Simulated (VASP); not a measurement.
# GeF2 in VASP: further runs

Runs on GeF2. Level: PBE+D3(BJ). Tasks: single point.

Program: VASP 6.6.1. These are calculated values, not measurements. Logs are shortened: lines on timing, memory, paths and dates and some standing lists are left out, and cuts for length are marked.

### 1 The cell of the first run

The cell holds a sheet with vacuum, 6 atoms: a = 4.014 Å, b = 4.014 Å, c = 43.424 Å, α = 90.00°, β = 90.00°, γ = 116.62°.

### 2 Single point, PBE+D3(BJ)

File INCAR:

```
ALGO = Normal ; DIPOL = 0.5 0.5 0.276
EDIFF = 1E-6 ; ENCUT = 520
GGA = PE ; IDIPOL = 3
ISIF = 2 ; ISMEAR = 0
IVDW = 12 ; LASPH = T
LCHARG = F ; LDIPOL = T
LREAL = F ; LWAVE = F
NBANDS = 37 ; NELM = 100
PREC = Accurate ; SIGMA = 0.02
```

File KPOINTS:

```
k-points
0
Gamma
  6 6 1
```

File POSCAR:

```
GeF2
1.0
    4.0124248582      0.1175570701      0.0000000000
   -1.9030468752      3.5343720090      0.0000000000
    0.0000000000      0.0000000000     43.4237420800
Ge F
2 4
Direct
    0.9395881692      0.6538122888      0.2355217079
    0.3204789555      0.2729215025      0.3171713316
    1.1108858862      0.1092711806      0.2563804950
    0.3970201033      0.8136083719      0.2159857679
    0.4802750385      0.7303534367      0.3367072717
    0.7759378473      0.4442192195      0.2963125445
```

Potentials or basis: VASP PAW PBE potentials, release 64 (Ge_d, F).

Command:

```bash
cat potpaw_PBE.64/Ge_d/POTCAR potpaw_PBE.64/F/POTCAR > POTCAR
mpirun -np 1 vasp_std > vasp.out
```

OUTCAR:

```text
EDIFF = 1E-6
   ENCUT = 520
   GGA = PE
   ISIF = 2
   ISMEAR = 0
   IVDW = 12
   LASPH = T
   LREAL = F
   NELM = 100
   PREC = Accurate
 IVDW          = 12

 ion  position               nearest neighbor table
   1  0.940  0.654  0.236-   4 1.86   3 1.87
   2  0.320  0.273  0.317-   5 1.86   6 1.87
   3  0.111  0.109  0.256-   1 1.87
   4  0.397  0.814  0.216-   1 1.86
   5  0.480  0.730  0.337-   2 1.86
   6  0.776  0.444  0.296-   2 1.87

  LATTYP: Found a base centered orthorhombic cell.
 ALAT       =     4.2173524247
 B/A-ratio  =     1.6198210878
 C/A-ratio  =    10.2964461367

  Lattice vectors:

 A1 = (   4.0124248582,   0.1175570701,   0.0000000000)
 A2 = (  -1.9030468752,   3.5343720090,   0.0000000000)
 A3 = (   0.0000000000,   0.0000000000,  43.4237420800)

Analysis of symmetry for initial positions (statically):
=====================================================================
 Subroutine PRICEL returns:
 Original cell was already a primitive cell.

 Routine SETGRP: Setting up the symmetry group for a
 base centered orthorhombic supercell.

 Subroutine GETGRP returns: Found  2 space group operations
 (whereof  1 operations were pure point group operations)
 out of a pool of  8 trial point group operations.

The static configuration has the point symmetry C_1 .
 The point group associated with its full space group is C_2 .

Analysis of symmetry for dynamics (positions and initial velocities):
=====================================================================
 Subroutine PRICEL returns:
 Original cell was already a primitive cell.

 Routine SETGRP: Setting up the symmetry group for a
 base centered orthorhombic supercell.

 Subroutine GETGRP returns: Found  2 space group operations
 (whereof  1 operations were pure point group operations)
 out of a pool of  8 trial point group operations.

The dynamic configuration has the point symmetry C_1 .
 The point group associated with its full space group is C_2 .

 Subroutine INISYM returns: Found  2 space group operations
 (whereof  1 operations are pure point group operations),
 and found     1 'primitive' translations

----------------------------------------------------------------------------------------

                                     Primitive cell

  volume of cell :     625.5242

  direct lattice vectors                    reciprocal lattice vectors
     4.012424858  0.117557070  0.000000000     0.245355285  0.132109073  0.000000000
    -1.903046875  3.534372009  0.000000000    -0.008160785  0.278541603  0.000000000
     0.000000000  0.000000000 43.423742080     0.000000000  0.000000000  0.023028877

  length of vectors
     4.014146598  4.014146598 43.423742080     0.278661126  0.278661126  0.023028877

  position of ions in fractional coordinates (direct lattice)
     0.939588169  0.653812289  0.235521708
     0.320478956  0.272921502  0.317171332
     0.110885886  0.109271181  0.256380495
     0.397020103  0.813608372  0.215985768
     0.480275038  0.730353437  0.336707272
     0.775937847  0.444219219  0.296312544

  ion indices of the primitive-cell ions
   primitive index   ion index
                 1           1
                 2           2
                 3           3
                 4           4
                 5           5
                 6           6

----------------------------------------------------------------------------------------

 KPOINTS: k-points

Automatic generation of k-mesh.
 Grid dimensions read from file:
 generate k-points for:    6    6    1

 Generating k-lattice:

  Cartesian coordinates                     Fractional coordinates (reciprocal lattice)
     0.040892547  0.022018179  0.000000000     0.166666667  0.000000000  0.000000000
    -0.001360131  0.046423600  0.000000000     0.000000000  0.166666667  0.000000000
     0.000000000  0.000000000  0.023028877     0.000000000  0.000000000  1.000000000

  Length of vectors
     0.046443521  0.046443521  0.023028877

  Shift w.r.t. Gamma in fractional coordinates (k-lattice)
     0.000000000  0.000000000  0.000000000

 Subroutine IBZKPT returns following result:
 ===========================================

 Found     13 irreducible k-points:

 Following reciprocal coordinates:
            Coordinates               Weight
  0.000000  0.000000  0.000000      1.000000
  0.166667  0.000000  0.000000      4.000000
  0.333333  0.000000  0.000000      4.000000
  0.500000  0.000000  0.000000      2.000000
  0.166667  0.166667  0.000000      2.000000
  0.333333  0.166667  0.000000      4.000000
  0.500000  0.166667  0.000000      4.000000
 -0.333333  0.166667  0.000000      4.000000
 -0.166667  0.166667  0.000000      2.000000
  0.333333  0.333333  0.000000      2.000000
  0.500000  0.333333  0.000000      4.000000
 -0.333333  0.333333  0.000000      2.000000
  0.500000  0.500000  0.000000      1.000000
   k-points           NKPTS =     13   k-points in BZ     NKDIM =     13   number of bands    NBANDS=     37
   number of dos      NEDOS =    301   number of ions     NIONS =      6
   total plane-waves  NPLWV = 291600
   dimension x,y,z NGX =    30 NGY =   30 NGZ =  324
   dimension x,y,z NGXF=    60 NGYF=   60 NGZF=  648
   ions per type =               2   4
   NGX,Y,Z   is equivalent  to a cutoff of  12.42, 12.42, 12.40 a.u.
   NGXF,Y,Z  is equivalent  to a cutoff of  24.85, 24.85, 24.81 a.u.
 SYSTEM =  unknown system
   PREC   = accura    normal or accurate (medium, high low for compatibility)
   ISTART =      0    job   : 0-new  1-cont  2-samecut
   ICHARG =      2    charge: 1-file 2-atom 10-const
   ISPIN  =      1    spin polarized calculation?
   LNONCOLLINEAR =      F non collinear calculations
   LSORBIT =      F    spin-orbit coupling
   LASPH  =      T    aspherical Exc in radial PAW
   ENCUT  =  520.0 eV  38.22 Ry    6.18 a.u.   7.46  7.46 80.74*2*pi/ulx,y,z
   NELM   =    100;   NELMIN=  2; NELMDL= -5     # of ELM steps
   EDIFF  = 0.1E-05   stopping-criterion for ELM
   LREAL  =      F    real-space projection
   EDIFFG = 0.1E-04   stopping-criterion for IOM
   NSW    =      0    number of steps for IOM
   IBRION =     -1    ionic relax: 0-MD 1-quasi-New 2-CG
   NFREE  =      0    steps in history (QN), initial steepest desc. (CG)
   ISIF   =      2    stress and relaxation
   ISYM   =      2    0-nonsym 1-usesym 2-fastsym
   POTIM  = 0.5000    time-step for ionic-motion
   TEBEG  =    0.0;   TEEND  =   0.0 temperature during run
   PSTRESS=    0.0 pullay stress
   NELECT =      56.0000    total number of electrons
   NUPDOWN=      -1.0000    fix difference up-down
   EMIN   =  10.00;   EMAX   =-10.00  energy-range for DOS
   EFERMI =   0.00;   METHOD = LEGACY
   ISMEAR =     0;   SIGMA  =   0.02  broadening in eV -4-tet -1-fermi 0-gaus
   EFERMI_NEDOS =   21; number of points for ismear=-14 and -15
   IALGO  =     38    algorithm
   IMIX   =      4    mixing-type and parameters
     AMIX     =   0.40;   BMIX     =  1.00
     AMIX_MAG =   1.60;   BMIX_MAG =  1.00
  volume/ion in A,a.u.               =     104.25       703.54
  Fermi-wavevector in a.u.,A,eV,Ry     =   0.732357  1.383954  7.297440  0.536347
  Thomas-Fermi vector in A             =   1.824800
   LORBIT       =      0    0 simple, 1 ext, 2 COOP (PROOUT), +10 PAW based schemes
   GGA     = PE    functional components
   LHFCALC =     F    Hartree Fock is set to
   AEXX    =    0.0000 exact exchange contribution
   IVDW    =    12    specifies the selected vdW correction
   LEPSILON=     F    determine dielectric tensor
   LRPA    =     F    only Hartree local field effects (RPA)
 non-spin polarized calculation
 Gauss-broadening in eV      SIGMA  =   0.02
  energy-cutoff  :      520.00
  volume of cell :      625.52
 maximum number of plane-waves:     16947
 NGX is ok and might be reduce to    30
   NGX = 15   NGY = 15   NGZ =161

 dipolmoment           0.000000      0.000000      0.000002 electrons x Angstroem

 number of electron      55.9999997 magnetization

 dipolmoment           0.000000      0.000000     -0.000002 electrons x Angstroem

 Free energy of the ion-electron system (eV)
  ---------------------------------------------------
  ext. energy  EPLUGINS =         0.00000000
  ---------------------------------------------------
  free energy    TOTEN  =       -28.10485152 eV

  energy without entropy =      -28.10485152  energy(sigma->0) =      -28.10485152

 E-fermi :  -5.9585     XC(G=0):  -1.6776

 val. band max:       -6.0848352763   @ k =   0.3333   0.3333   0.0000
 cond. band min:      -2.3134620774   @ k =   0.0000   0.0000   0.0000
 fundamental gap:      3.7713731989
 Fermi energy:        -5.9584650211

 k-point     1 :       0.0000    0.0000    0.0000
  band No.  band energies     occupation
      1     -29.3532      2.00000
      2     -29.3480      2.00000
      3     -29.2418      2.00000
      4     -29.2410      2.00000
      5     -29.0513      2.00000
      6     -29.0502      2.00000
[... 29 lines left out ...]
     36       1.4012      0.00000
     37       1.4165      0.00000

 k-point     2 :       0.1667    0.0000    0.0000
  band No.  band energies     occupation
      1     -29.3557      2.00000
      2     -29.3505      2.00000
      3     -29.2430      2.00000
      4     -29.2412      2.00000
      5     -29.0506      2.00000
      6     -29.0496      2.00000
[... 29 lines left out ...]
     36       1.5702      0.00000
     37       1.7025      0.00000

 k-point     3 :       0.3333    0.0000    0.0000
  band No.  band energies     occupation
      1     -29.3611      2.00000
      2     -29.3552      2.00000
      3     -29.2451      2.00000
      4     -29.2423      2.00000
      5     -29.0490      2.00000
      6     -29.0482      2.00000
[... 29 lines left out ...]
     36       2.3330      0.00000
     37       2.4452      0.00000

 k-point     4 :       0.5000    0.0000    0.0000
  band No.  band energies     occupation
      1     -29.3639      2.00000
      2     -29.3574      2.00000
      3     -29.2462      2.00000
      4     -29.2430      2.00000
      5     -29.0482      2.00000
      6     -29.0475      2.00000
[... 29 lines left out ...]
     36       3.6164      0.00000
     37       3.7177      0.00000
[... 243 lines left out ...]
      1     -29.3489      2.00000
      2     -29.3427      2.00000
      3     -29.2646      2.00000
      4     -29.2603      2.00000
      5     -29.0481      2.00000
      6     -29.0458      2.00000
[... 29 lines left out ...]
     36       3.2889      0.00000
     37       3.5743      0.00000

 k-point    12 :      -0.3333    0.3333    0.0000
  band No.  band energies     occupation
      1     -29.3473      2.00000
      2     -29.3421      2.00000
      3     -29.2624      2.00000
      4     -29.2578      2.00000
      5     -29.0484      2.00000
      6     -29.0461      2.00000
[... 29 lines left out ...]
     36       2.3958      0.00000
     37       2.5499      0.00000

 k-point    13 :       0.5000    0.5000    0.0000
  band No.  band energies     occupation
      1     -29.3440      2.00000
      2     -29.3371      2.00000
      3     -29.2706      2.00000
      4     -29.2663      2.00000
      5     -29.0479      2.00000
      6     -29.0452      2.00000
[... 29 lines left out ...]
     36       3.7463      0.00000
     37       4.0127      0.00000

------------------------ aborting loop because EDIFF is reached ----------------------------------------

 vacuum level on the upper side and lower side of the slab       (xc-potential included)        -0.085        -0.085

 Edisp (eV)   -0.54870

 E8    (eV) :    -0.2181

  FORCE on cell =-STRESS in cart. coord.  units (eV):
  Direction    XX          YY          ZZ          XY          YZ          ZX
  --------------------------------------------------------------------------------------
  -------------------------------------------------------------------------------------
  Total       0.09781     0.15978    -0.04547     0.05372     0.09368    -0.16219
  in kB       0.25052     0.40926    -0.11647     0.13759     0.23995    -0.41542
  external pressure =        0.18 kB  Pullay stress =        0.00 kB

 VOLUME and BASIS-vectors are now :
 -----------------------------------------------------------------------------
  energy-cutoff  :      520.00
  volume of cell :      625.52
      direct lattice vectors                 reciprocal lattice vectors
     4.012424858  0.117557070  0.000000000     0.245355285  0.132109073  0.000000000
    -1.903046875  3.534372009  0.000000000    -0.008160785  0.278541603  0.000000000
     0.000000000  0.000000000 43.423742080     0.000000000  0.000000000  0.023028877

 POSITION                                       TOTAL-FORCE (eV/Angst)
 -----------------------------------------------------------------------------------
      2.52579      2.42127     10.22723        -0.074214     -0.114713     -0.000920
      0.76652      1.00228     13.77277        -0.062284     -0.121604      0.000920
      0.23697      0.39924     11.13300        -0.006599      0.082460      0.044178
      0.04468      2.92227      9.37891         0.082078      0.031522     -0.041072
      0.53717      2.63780     14.62109        -0.013707      0.086848      0.041072
      2.26802      1.66125     12.86700         0.074726      0.035487     -0.044178
 -----------------------------------------------------------------------------------
    total drift:                                0.001470      0.002537     -0.000207

  FREE ENERGIE OF THE ION-ELECTRON SYSTEM (eV)
  ---------------------------------------------------
  free  energy   TOTEN  =       -28.6535468919 eV

  energy  without entropy=      -28.6535468919  energy(sigma->0) =      -28.65354689

 vacuum level on the upper side and lower side of the slab         1.020         1.020
```

It took 15 min on 1 thread of Intel Xeon Platinum 8259CL at 2.50GHz (Skylake/Cascade Lake), shared host; peak memory 0.73 GiB.

What came out:

```yaml
Free_energy: -28.6535 eV
Largest_force: 0.137 eV/Å
Band_gap_on_the_k_mesh: 3.77 eV (least direct gap 4.16 eV)
Dispersion_energy_per_atom: -0.091 eV
```

Forces in eV/Å, atoms in the order of the input:
```
Ge  -0.074 -0.115 -0.001
Ge  -0.062 -0.122  0.001
F   -0.007  0.082  0.044
F    0.082  0.032 -0.041
F   -0.014  0.087  0.041
F    0.075  0.035 -0.044
```

Levels at points of the mesh, in eV from the valence-band top:
```csv
k point,band 24,band 25,band 26,band 27,band 28,band 29,band 30,band 31,band 32,band 33
"(0.00, 0.00, 0.00)",-2.48,-2.19,-2.07,-1.70,-0.83,3.77,4.01,6.59,6.70,7.11
"(0.50, 0.00, 0.00)",-2.40,-2.20,-1.89,-0.30,-0.05,4.10,4.73,5.91,6.68,7.65
"(0.50, 0.50, 0.00)",-2.27,-2.10,-1.81,-0.23,-0.23,4.57,5.02,5.53,6.09,7.48
```

### 3 Single point, PBE+D3(BJ)

This run uses another cell than the first one.

File INCAR:

```
SYSTEM = GeF2
  ALGO = Normal
  DIPOL = 0.5 0.5 0.276
  EDIFF = 1E-7
  ENCUT = 520
  GGA = PE
  IDIPOL = 3
  ISIF = 2
  ISMEAR = 0
  IVDW = 12
  LASPH = .TRUE.
  LCHARG = .TRUE.
  LDIPOL = .TRUE.
  LELF = .TRUE.
  LREAL = .FALSE.
  LVACPOTAV = .TRUE.
  LVHAR = .TRUE.
  LWAVE = .FALSE.
  NBANDS = 37
  NELM = 80
  PREC = Accurate
  SIGMA = 0.02
```

File KPOINTS:

```
k-points
0
G
  6 6 1
  0 0 0
```

File POSCAR:

```
GeF2
1.0
    4.0339162033      0.1091652275      0.0000000000
   -1.9210545551      3.5487950601      0.0000000000
    0.0000000000      0.0000000000     43.4237420800
Ge F
2 4
Direct
    0.9391930822      0.6550966546      0.2358405602
    0.3217633212      0.2725264156      0.3168524794
    1.1101256500      0.1094596951      0.2566199527
    0.3966254131      0.8136855051      0.2166407461
    0.4803521718      0.7299587464      0.3360522935
    0.7761263617      0.4434589833      0.2960730869
```

Potentials or basis: VASP PAW PBE potentials, release 64 (Ge_d, F).

Command:

```bash
cat potpaw_PBE.64/Ge_d/POTCAR potpaw_PBE.64/F/POTCAR > POTCAR
mpirun -np 1 vasp_std > vasp.out
```

Run time: 16 min. Hardware: 1 thread of Intel Xeon Platinum 8259CL at 2.50GHz (Skylake/Cascade Lake), shared host; peak memory 0.74 GiB.

Results (log left out):

| Item | Value |
| --- | --- |
| Free energy | -28.6536 eV |
| Largest force | 0.137 eV/Å |
| Band gap on the k mesh | 3.81 eV (least direct gap 4.15 eV) |
| Dispersion energy per atom | -0.091 eV |
| Ionisation potential of the upper face | 7.18 eV |

Forces in eV/Å, atoms in the order of the input:
```
Ge  -0.074 -0.116 -0.005
Ge  -0.063 -0.122  0.005
F   -0.008  0.082  0.045
F    0.083  0.032 -0.039
F   -0.013  0.088  0.039
F    0.075  0.035 -0.045
```

Levels at points of the mesh, in eV from the valence-band top:
| k point | band 25 | band 26 | band 27 | band 28 | band 29 | band 30 | band 31 | band 32 |
| --- | --- | --- | --- | --- | --- | --- | --- | --- |
| (0.00, 0.00, 0.00) | -2.18 | -2.05 | -1.70 | -0.81 | 3.81 | 4.03 | 6.59 | 6.70 |
| (0.50, 0.00, 0.00) | -2.19 | -1.87 | -0.30 | -0.04 | 4.11 | 4.75 | 5.91 | 6.69 |
| (0.50, 0.50, 0.00) | -2.09 | -1.79 | -0.22 | -0.21 | 4.56 | 5.04 | 5.51 | 6.09 |
